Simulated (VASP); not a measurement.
Runs of VASP 6.6.1 on Ru. The structure is that of space group P6_3/mmc (No. 194), or close to it. The cells are those of the table. 

```tsv
task	cell	cutoff (eV)	gap on the mesh (eV)	pressure (GPa)
relaxation of cell and atoms	relaxed from a = 2.706, b = 2.706, c = 4.282 Å, angles 90.0, 90.0, 120.0°, 2 atoms	500	none	0.0
electric field gradients	a = 2.706, b = 2.706, c = 4.282 Å, angles 90.0, 90.0, 120.0°, 2 atoms	400	none	-7.1
single point	a = 2.724, b = 2.724, c = 4.310 Å, angles 90.0, 90.0, 120.0°, 2 atoms	500	none	(a)
single point	a = 2.692, b = 2.692, c = 4.246 Å, angles 90.0, 90.0, 120.0°, 2 atoms	500	none	0.0
```

Alike in all rows: level PBEsol; potentials or basis VASP PAW PBE potentials, release 64 (Ru_pv); no spin polarisation; k mesh 14 × 14 × 8; smearing fermi-dirac 0.05 eV.

Problem. Estimate the missing entries.

Solution. (a) -12.2.

Caveats: the PAW data sets were made with another functional, which shifts forces and pressure a little; the cell stands under tension (at least some runs).

A k mesh can miss the band edges, and the runs leave out spin-orbit coupling on Ru.

A gap of «none» marks levels without a gap at the run's occupations.

Run times: 4 timed runs behind this (inputs of 2 atoms) took 34 s to 3.1 min of wall time each, on one MPI rank of Intel Xeon (Emerald Rapids) or Intel Xeon 8481C. Of these: PBEsol single point (2 runs), 42 to 52 s each; PBEsol cell relaxation, 3.1 min. Launch command: `mpirun -np 1 vasp_std > vasp.out`. Each time covers all that its run computed. The hosts were shared with other jobs.
